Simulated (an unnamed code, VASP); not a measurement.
**FeSi in VASP and in the unnamed code**

```
Fe Si
1.0
     4.40174    0.00000    0.00000
     0.00000    4.40174    0.00000
     0.00000    0.00000    4.40174
Fe Si
4 4
Direct
  0.13757 0.13757 0.13757
  0.36243 0.86243 0.63757
  0.63757 0.36243 0.86243
  0.86243 0.63757 0.36243
  0.84153 0.84153 0.84153
  0.65847 0.15847 0.34153
  0.34153 0.65847 0.15847
  0.15847 0.34153 0.65847
```

Alike in both runs: task relaxation of cell and atoms; functional PBE; dispersion D3(BJ); k mesh 8 × 8 × 8; occupations gaussian, width 0.01 eV; no spin polarisation.

```csv
,VASP,unnamed code
version,VASP 6.6.1,unnamed code
potentials or method,"VASP PAW PBE potentials, release 64 (Fe, Si)","scalar-relativistic, plane waves, PAW"
plane-wave cutoff (eV),600,420
valence electrons in the cell,48,80
```

|  | VASP | unnamed code | unnamed code less VASP |
| --- | --- | --- | --- |
| gap on the k mesh at the Fermi level, each at its own relaxed structure (eV) | 0.16 | 0.17 | +0.008 |
| relaxed volume (Å³/atom) | 10.66 | 10.66 | -0.003 |
| relaxed length of the cell vector where the two differ most in proportion (Å) | 4.402 | 4.401 | -0.0004 |

VASP's potentials hold 48 valence electrons a cell and the unnamed code's 80, so a difference there can come from the potentials and not from the codes.

Time and hardware:

- unnamed code: 48 s of wall time on 2 threads of an Arm Neoverse V1, started by `dft run input.yaml --threads 2 --pin off --max-ram 5120MiB --backend cpu --events-out ev --progress --plain --runs-dir out`.

Each time is that of a single run on a host shared with other jobs, which can slow it. The unnamed code's time covers its whole relaxation, of 4 steps. The unnamed code was a development build. These times show the scale of the cost.
